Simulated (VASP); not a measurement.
Input of a VASP 6.6.1 run:

Contents of INCAR:

```
SYSTEM = LiZr2Mo
ALGO = Normal ; EDIFF = 1E-6
ENCUT = 750 ; GGA = PE
GGA_COMPAT = .False. ; ISIF = 2
ISMEAR = 0 ; LASPH = .True.
LCHARG = .False. ; LREAL = .False.
LWAVE = .False. ; NBANDS = 28
NELM = 120 ; PREC = Accurate
SIGMA = 0.1
```

The input KPOINTS:

```
k-points
0
Gamma
  6 6 4
  0 0 0
```

POSCAR

```
LiZr2Mo
1.0
    4.0036600900      0.0000000000      0.0000000000
   -2.0018300500      3.4672713500      0.0000000000
    0.0000000000      0.0000000000      5.1430649400
Li Zr Mo
1 2 1
Direct
    0.0000000000      0.0000000000      0.0000000000
    0.3333333300      0.6666666700      0.0000000000
    0.6666666700      0.3333333300      0.0000000000
    0.0000000000      0.0000000000      0.5000000000
```

Potentials or basis: VASP PAW PBE potentials, release 64 (Li_sv, Zr_sv, Mo_sv).

Command:

```sh
$ cat potpaw_PBE.64/Li_sv/POTCAR potpaw_PBE.64/Zr_sv/POTCAR potpaw_PBE.64/Mo_sv/POTCAR > POTCAR
$ mpirun -np 1 vasp_std > vasp.out
```

Problem. Predict the band gap on the k mesh.

Solution. Zero (an odd number of electrons rules out a gap without spin polarisation).

Problem. What does it give for the pressure?

Solution. 20.5 GPa.

Stress tensor (GPa, compression positive):
```
 42.72   0.00   0.00
  0.00  42.72   0.00
  0.00   0.00 -24.08
```

Caveat: the stress differs along the axes, from -24 to 43 GPa.

Run time: the PBE single point behind this (4 atoms in its input) took 65 s of wall time on one MPI rank of Intel Xeon 8481C. The host was shared with other jobs, which can slow a run.
